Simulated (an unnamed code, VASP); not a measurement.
W in VASP and in the unnamed code

File INCAR:

```
SYSTEM = W
PREC = Accurate
ENCUT = 500
EDIFF = 1E-7
ISMEAR = -1
SIGMA = 0.15
LREAL = .FALSE.
LASPH = .TRUE.
NELM = 120
ALGO = Normal
ISIF = 3
LWAVE = .FALSE.
LCHARG = .FALSE.
IBRION = 2
NSW = 80
EDIFFG = -0.001
GGA_COMPAT = .FALSE.
NELMIN = 4
```

KPOINTS

```
regular mesh
0
G
  16 16 16
  0 0 0
```

POSCAR

```
W
1.0
    0.0000000000      1.9867736346      1.9867736346
    1.9867736346      0.0000000000      1.9867736346
    1.9867736346      1.9867736346      0.0000000000
W
1
Direct
    0.0000000000      0.0000000000      0.0000000000
```

Input for the unnamed code:

```yaml
crystal:
  lattice:
    - [0.0, 1.9867736346, 1.9867736346]
    - [1.9867736346, 0.0, 1.9867736346]
    - [1.9867736346, 1.9867736346, 0.0]
  atoms:
    - { symbol: W, position: [0.0, 0.0, 0.0] }
basis:
  ecutwfc: 420
kpoints:
  mp_grid: { grid: [16, 16, 16] }
hamiltonian:
  xc: lda
scf:
  occupations: { method: fermi_dirac, width: 0.15 }
output:
  forces: true
  stress: true
  eigenvalues: true
relax:
  adjacent_minimum: "off"
  f_tol: 0.001
  max_steps: 60
  cell: { stress_tol: 0.01 }
```

Alike in both runs: task relaxation of cell and atoms; functional LDA; k mesh 16 × 16 × 16; occupations fermi-dirac, width 0.15 eV; no spin polarisation.

|  | VASP | unnamed code |
| --- | --- | --- |
| version | VASP 6.6.1 | unnamed code |
| potentials or method | VASP PAW LDA potentials, release 64 (W_sv) | scalar-relativistic, plane waves, PAW |
| plane-wave cutoff (eV) | 500 | 420 |
| valence electrons in the cell | 14 | 14 |

|  | VASP | unnamed code | unnamed code less VASP |
| --- | --- | --- | --- |
| gap on the k mesh at the Fermi level, each at its own relaxed structure (eV) | none | none | - |
| relaxed volume (Å³/atom) | 15.78 | 15.69 | -0.091 |
| relaxed length of the cell vector where the two differ most in proportion (Å) | 2.816 | 2.810 | -0.0054 |

LDA's correlation is that of Perdew and Zunger in VASP and of Perdew and Wang (1992) in the unnamed code. A gap of «none» marks a metal or a gap that the smearing closes.

Spin-orbit coupling is off throughout.

Time and hardware:

|  | VASP | unnamed code |
| --- | --- | --- |
| wall time | not given | 2.4 s |
| run on | 1 core | 4 threads |
| processor | AMD EPYC 7R13 | Intel Xeon Platinum 8259CL (Skylake/Cascade Lake) |
| launch command | `mpirun -np 1 vasp_std > vasp.out` | `dft run input.yaml --threads 4 --pin off --max-ram 10240MiB --backend cpu --events-out ev --progress --plain --runs-dir out` |

Each run was timed once on a host shared with other jobs, which can slow it. The unnamed code's time covers its whole relaxation, of 4 steps. The unnamed code was a development build.
